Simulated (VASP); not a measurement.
Runs of VASP 6.6.1 on Ir. The structure is that of space group Pm-3m (No. 221), or close to it. The cells are those of the table. This isn't the form of Ir at room conditions, which is fcc.

```csv
task,cell,gap on the mesh (eV),pressure (GPa)
relaxation of cell and atoms,"relaxed to 10 GPa from a = 2.490 Å, 1 atom",none,10.0
relaxation of cell and atoms,"relaxed from a = 2.490 Å, 1 atom",none,-0.1
single point,"a = 2.499 Å, 1 atom",none,11.7
single point,"a = 2.476 Å, 1 atom",none,(a)
```

Alike in all rows: level LDA; potentials or basis VASP PAW LDA potentials, release 64 (Ir); no spin polarisation; k mesh 17 × 17 × 17; cutoff (eV) 500; smearing methfessel-paxton 0.05 eV.

Task: Estimate the missing entries.

Result: (a) 21.9.

Caveats: spin-orbit coupling is left out, which moves the levels of the heavy elements; the cell stands under pressure (at least some runs); the cell is relaxed towards a set pressure, so the run minimises the enthalpy, not the energy (at least some runs).

A k mesh can miss the band edges, and the runs leave out spin-orbit coupling on Ir.

A gap of «none» marks levels without a gap at the run's occupations.

Wall-clock times: LDA single point (2 runs), 12 s each; LDA cell relaxation (2 runs), 34 to 42 s each. They ran on one MPI rank of Intel Xeon 8481C. Launch command: `mpirun -np 1 vasp_std > vasp.out`. The times give a sense of scale, and aren't a controlled comparison. The hosts were shared with other jobs.
